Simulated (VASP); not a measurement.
A run of VASP 6.6.1 is set up as follows.

File INCAR:

```
SYSTEM = Mo3H
PREC = Accurate
ENCUT = 450
EDIFF = 1E-6
ISMEAR = 0
SIGMA = 0.1
LREAL = .FALSE.
LASPH = .TRUE.
NELM = 300
ALGO = Normal
ISIF = 2
LWAVE = .FALSE.
LCHARG = .FALSE.
ISPIN = 2
MAGMOM = 0 0 0 1
LORBIT = 11
LMAXMIX = 4
LDIPOL = .TRUE.
IDIPOL = 3
DIPOL = 0.5 0.5 0.348
GGA = PE
NBANDS = 34
GGA_COMPAT = .FALSE.
NELMDL = -8
AMIX = 0.1
BMIX = 1E-4
AMIX_MAG = 0.4
BMIX_MAG = 1E-4
KPAR = 4
```

Contents of KPOINTS:

```
Automatic mesh
0
G
  10 10 1
  0 0 0
```

Contents of POSCAR:

```
Mo3H
1.0
    2.7370454666      0.0000000000      0.0000000000
   -0.9123484889      2.5805112132      0.0000000000
    0.0000000000      0.0000000000     21.3082440588
Mo H
3 1
Direct
    0.5000000000      0.5000000000      0.1877207708
    0.0000000000      0.0000000000      0.2888166433
    0.5000000000      0.5000000000      0.3899074948
    0.6666666667      0.6666666667      0.5264743556
```

Potentials or basis: VASP PAW PBE potentials, release 64 (Mo_sv, H).

Run with:

```console
$ cat potpaw_PBE.64/Mo_sv/POTCAR potpaw_PBE.64/H/POTCAR > POTCAR
$ mpirun -np 4 vasp_std > vasp.out
```

**Question.** Predict the largest force.

**Answer.** 0.881 eV/Å.

**Question.** Predict the net moment.

**Answer.** 0.70 μB per cell.

**Question.** Estimate the site moments.

**Answer.** Mo +0.03, -0.00, -0.01; H +0.29 μB.

Forces in eV/Å, atoms in the order of the input:
```
Mo   0.004  0.006  0.000
Mo  -0.018 -0.025 -0.105
Mo   0.049  0.069  0.877
H   -0.035 -0.050 -0.772
```

Caveat: a moment this small can come from the mesh or the smearing.

The PBE single point behind this (4 atoms in its input) took 2.3 min of wall time on 4 MPI ranks of AMD EPYC 7R43 (Zen 3). The host was shared with other jobs.
